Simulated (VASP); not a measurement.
A run of VASP 6.6.1 is set up as follows.

Contents of INCAR:

```
SYSTEM = Al2O3
  PREC = Accurate
  ENCUT = 520
  EDIFF = 1E-8
  ISMEAR = -5
  SIGMA = 0.1
  LREAL = Auto
  LASPH = .TRUE.
  NELM = 100
  ALGO = Normal
  ISIF = 2
  LWAVE = .FALSE.
  LCHARG = .FALSE.
  GGA = PE
  LEFG = .TRUE.
  NBANDS = 93
```

File KPOINTS:

```
Automatic mesh
0
Gamma
  4 8 2
  0.5 0.5 0.5
```

POSCAR

```
Al2O3
1.0
    7.1144380000      0.0000000000      0.0000000000
    0.0000000000      2.9137090000      0.0000000000
   -3.0850460000      0.0000000000     13.4941800000
Al O
12 18
Direct
    0.1739020000      0.7500000000      0.0278440000
    0.5617300000      0.7500000000      0.1127430000
    0.1976210000      0.2500000000      0.2127330000
    0.8131700000      0.2500000000      0.2976120000
    0.5333400000      0.7500000000      0.4122660000
    0.1513360000      0.7500000000      0.3975700000
    0.8486640000      0.2500000000      0.6024300000
    0.4666600000      0.2500000000      0.5877340000
    0.1868300000      0.7500000000      0.7023880000
    0.8023790000      0.7500000000      0.7872670000
    0.4382700000      0.2500000000      0.8872570000
    0.8260980000      0.2500000000      0.9721560000
    0.3421000000      0.2500000000      0.0020840000
    0.6853030000      0.2500000000      0.1677770000
    0.0410290000      0.2500000000      0.0776500000
    0.3329540000      0.7500000000      0.1603020000
    0.6948710000      0.7500000000      0.3298450000
    0.0545820000      0.7500000000      0.2567980000
    0.3577630000      0.2500000000      0.3450080000
    0.0132620000      0.2500000000      0.4067730000
    0.6460960000      0.2500000000      0.4956160000
    0.3539040000      0.7500000000      0.5043840000
    0.9867380000      0.7500000000      0.5932270000
    0.6422370000      0.7500000000      0.6549920000
    0.9454180000      0.2500000000      0.7432020000
    0.3051290000      0.2500000000      0.6701550000
    0.6670460000      0.2500000000      0.8396980000
    0.9589710000      0.7500000000      0.9223500000
    0.3146970000      0.7500000000      0.8322230000
    0.6579000000      0.7500000000      0.9979160000
```

Potentials or basis: VASP PAW PBE potentials, release 64 (Al, O).

The run is started by

```sh
$ cat potpaw_PBE.64/Al/POTCAR potpaw_PBE.64/O/POTCAR > POTCAR
$ mpirun -np 1 vasp_std > vasp.out
```

**Question.** What does it give for the largest force?

**Answer.** 0.057 eV/Å.

**Question.** Predict the band gap on the k mesh.

**Answer.** 5.05 eV, direct.

**Question.** Estimate the pressure.

**Answer.** 0.0 GPa.

Electric field gradients, principal values (V/Å²):
```
 atom    least   middle  greatest (by size)
 1 Al    0.505   13.879             -14.384
 2 Al  -10.067  -14.338              24.405
 3 Al   -2.369   -5.934               8.303
 4 Al   -6.081  -28.800              34.881
 5 Al    6.372   13.562             -19.934
 6 Al  -13.846  -18.263              32.109
 7 Al  -13.846  -18.263              32.109
 8 Al    6.372   13.562             -19.934
 9 Al   -6.081  -28.800              34.881
10 Al   -2.369   -5.934               8.303
11 Al  -10.067  -14.338              24.405
12 Al    0.505   13.879             -14.384
 13 O    3.613   18.339             -21.951
 14 O   17.725   43.119             -60.844
 15 O   -6.268  -20.044              26.312
 16 O   -9.344  -25.897              35.241
 17 O   17.954   47.092             -65.046
 18 O   14.730   15.674             -30.403
 19 O   10.108   24.307             -34.415
 20 O   16.049   24.681             -40.730
 21 O   -4.360  -24.051              28.412
 22 O   -4.360  -24.051              28.412
 23 O   16.049   24.681             -40.730
 24 O   10.108   24.307             -34.415
 25 O   14.730   15.674             -30.403
 26 O   17.954   47.092             -65.046
 27 O   -9.344  -25.897              35.241
 28 O   -6.268  -20.044              26.312
 29 O   17.725   43.119             -60.844
 30 O    3.613   18.339             -21.951
```

Caveat: without QUAD_EFG the Cq values of the log hold for a quadrupole moment of 1 mb, not for the nuclei. A k mesh can miss the band edges.

Timing: the VASP run behind this (30 atoms in its input) took 14 min on one MPI rank of Intel Xeon Platinum 8259CL (Skylake/Cascade Lake). The host was shared with other jobs, which can slow a run.
